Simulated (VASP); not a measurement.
Be3CdO4:

```
Be Cd O
1.0
     4.37016    0.00000    0.00000
     0.00000    4.37016    0.00000
     0.00000    0.00000    4.37016
Be Cd O
3 1 4
Direct
  0.50000 0.00000 0.00000
  0.00000 0.50000 0.00000
  0.00000 0.00000 0.50000
  0.50000 0.50000 0.50000
  0.00000 0.50000 0.50000
  0.50000 0.00000 0.50000
  0.50000 0.50000 0.00000
  0.00000 0.00000 0.00000
```

The cell was generated, and may not be a known phase.

```yaml
Program: VASP 6.6.1
Task: relaxation of cell and atoms
Functional: PBE
Potentials_or_basis: VASP PAW PBE potentials, release 64 (Be, Cd, O)
Cutoff: 600 eV
k_mesh: 3 × 3 × 3
Occupations: gaussian, width 0.15 eV
Spin: no spin polarisation
```

At the start: pressure -19.7 GPa; volume 10.43 Å³/atom.

**Question.** How do energy, volume and symmetry change on relaxing?

**Answer.** Over 3 steps the energy falls by 99.8 meV/atom and the volume is 9.01 Å³/atom (-13.6 %); space group Pm-3m (No. 221, to 0.1 Å) before and after.

Step by step:
```csv
step,energy change (eV),largest force (eV/Å),pressure (GPa),volume (Å³)
1,0.0000,0.0000,-19.72,83.46
2,-0.7095,0.0000,9.27,68.89
3,-0.7984,0.0000,0.05,72.07
```

Final structure:
```cif
data_structure
_symmetry_space_group_name_H-M 'P 1'
_symmetry_Int_Tables_number 1
_cell_length_a 4.1615
_cell_length_b 4.1615
_cell_length_c 4.1615
_cell_angle_alpha 90.000
_cell_angle_beta 90.000
_cell_angle_gamma 90.000
_cell_volume 72.07
loop_
_atom_site_label
_atom_site_type_symbol
_atom_site_fract_x
_atom_site_fract_y
_atom_site_fract_z
_atom_site_occupancy
Be1 Be 0.50000 0.00000 0.00000 1
Be2 Be 0.00000 0.50000 0.00000 1
Be3 Be 0.00000 0.00000 0.50000 1
Cd1 Cd 0.50000 0.50000 0.50000 1
O1 O 0.00000 0.50000 0.50000 1
O2 O 0.50000 0.00000 0.50000 1
O3 O 0.50000 0.50000 0.00000 1
O4 O 0.00000 0.00000 0.00000 1
```

Caveat: the k points lie up to 0.50 Å⁻¹ apart in the final cell.

Time and hardware: the PBE cell relaxation behind this (8 atoms in its input) needed 31 s on one MPI rank of Intel Xeon 8481C. Command: `mpirun -np 1 vasp_std > vasp.out`. The host was shared with other jobs.
